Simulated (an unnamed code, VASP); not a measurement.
# Rb: VASP beside the unnamed code

The input INCAR:

```
SYSTEM = Rb
PREC     = Accurate       ! precision mode
ENCUT    = 520            ! plane-wave cutoff, eV
EDIFF    = 1E-6           ! SCF threshold, eV
ISMEAR   = -1             ! smearing method
SIGMA    = 0.1            ! smearing width, eV
LREAL    = .FALSE.        ! projectors in reciprocal space
LASPH    = .TRUE.         ! aspherical terms in the spheres
NELM     = 60             ! most SCF steps
ALGO     = Normal         ! electronic algorithm
ISIF     = 2              ! what is computed and relaxed
LWAVE    = .FALSE.        ! write WAVECAR
LCHARG   = .FALSE.        ! write CHGCAR
NBANDS   = 16             ! bands
```

The input KPOINTS:

```
regular mesh
0
G
  9 9 5
  0 0 0
```

File POSCAR:

```
Rb
1.0
    4.7177981603      0.0000000000      0.0000000000
   -2.3588990801      4.0857330567      0.0000000000
    0.0000000000      0.0000000000      7.7794058134
Rb
2
Direct
    0.3333333333      0.6666666667      0.2500000000
    0.6666666667      0.3333333333      0.7500000000
```

Input for the unnamed code:

```yaml
crystal:
  lattice:
    - [4.7177981603, 0.0, 0.0]
    - [-2.3588990801, 4.0857330567, 0.0]
    - [0.0, 0.0, 7.7794058134]
  atoms:
    - { symbol: Rb, position: [0.3333333333, 0.6666666667, 0.25] }
    - { symbol: Rb, position: [0.6666666667, 0.3333333333, 0.75] }
hamiltonian:
  xc: lda
  pseudopotentials:
    kind: paw
    paw:
      Rb: "pseudopotentials/Rb.paw"
basis:
  ecutwfc: 420
  fft_grid_basis: typed
kpoints:
  mp_grid: { grid: [9, 9, 5], shift: [0, 0, 0] }
magnetization:
  spin_polarized: false
scf:
  occupations: { method: fermi_dirac, width: 0.1 }
  lower_state_search: "off"
output:
  stress: true
  write_density: true
  write_potential: true
  elf: true
  volumetric_format: npy
```

Alike in both runs: task single point; functional LDA; k mesh 9 × 9 × 5; occupations fermi-dirac, width 0.1 eV; no spin polarisation.

|  | VASP | unnamed code |
| --- | --- | --- |
| version | VASP 6.6.1 | unnamed code |
| potentials or method | VASP PAW LDA potentials, release 64 (Rb_sv), cutoff 520 eV | plane waves (420 eV) with PAW, scalar-relativistic |
| valence electrons in the cell | 18 | 18 |

```csv
,VASP,unnamed code,unnamed code less VASP
pressure (GPa),0.1,0.1,0.00
```

LDA's correlation is that of Perdew and Zunger in VASP and of Perdew and Wang (1992) in the unnamed code.
